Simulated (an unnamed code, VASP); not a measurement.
TaN in VASP and in the unnamed code

```xyz
2
Lattice="0.0000 2.1790 2.1790 2.1354 0.0000 2.1790 2.1354 2.1790 0.0000" Properties=species:S:1:pos:R:3 pbc="T T T"
Ta    2.1354    2.1790    2.1790
N     0.0000    0.0000    0.0000
```

Change from the starting cell: strain -0.0200 x Voigt [1, 0, 0, 0, 0, 0], atoms carried along.

Alike in both runs: task single point; functional PBEsol; k mesh 18 × 18 × 18; occupations gaussian, width 0.15 eV; no spin polarisation.

|  | VASP | unnamed code |
| --- | --- | --- |
| version | VASP 6.6.1 | unnamed code |
| potentials or method | VASP PAW PBE potentials, release 64 (Ta_sv_GW, N) | scalar-relativistic, plane waves, PAW |
| plane-wave cutoff (eV) | 700 | 420 |
| valence electrons in the cell | 18 | 18 |

|  | VASP | unnamed code | unnamed code less VASP |
| --- | --- | --- | --- |
| gap on the k mesh at the Fermi level (eV) | none | none | - |
| pressure (GPa) | 12.9 | 12.8 | -0.11 |
| traceless stress, the component that is largest in VASP (GPa) | 10.34 | 10.30 | -0.039 |

VASP's potentials were made for PBE, not for PBEsol. A gap of «none» marks a metal or a gap that the smearing closes. With one functional, cell and mesh, what is left measures potentials, basis and numerics.

Spin-orbit coupling is off throughout.

Cost of the runs:

|  | VASP | unnamed code |
| --- | --- | --- |
| wall time | not given | 20 s |
| run on | 1 core | 1 thread |
| processor | Intel Xeon 6975P-C (Granite Rapids) | Intel Xeon at 2.5 GHz (Skylake/Cascade Lake) |
| launch command | `mpirun -np 1 vasp_std > vasp.out` | `dft run input.yaml --threads 1 --pin off --max-ram 2560MiB --backend cpu --events-out ev --progress --plain --runs-dir out` |

Each time is that of a single run on a host shared with other jobs, which can slow it. A time includes anything else that the run computed. The unnamed code was a development build. These times show the scale of the cost.
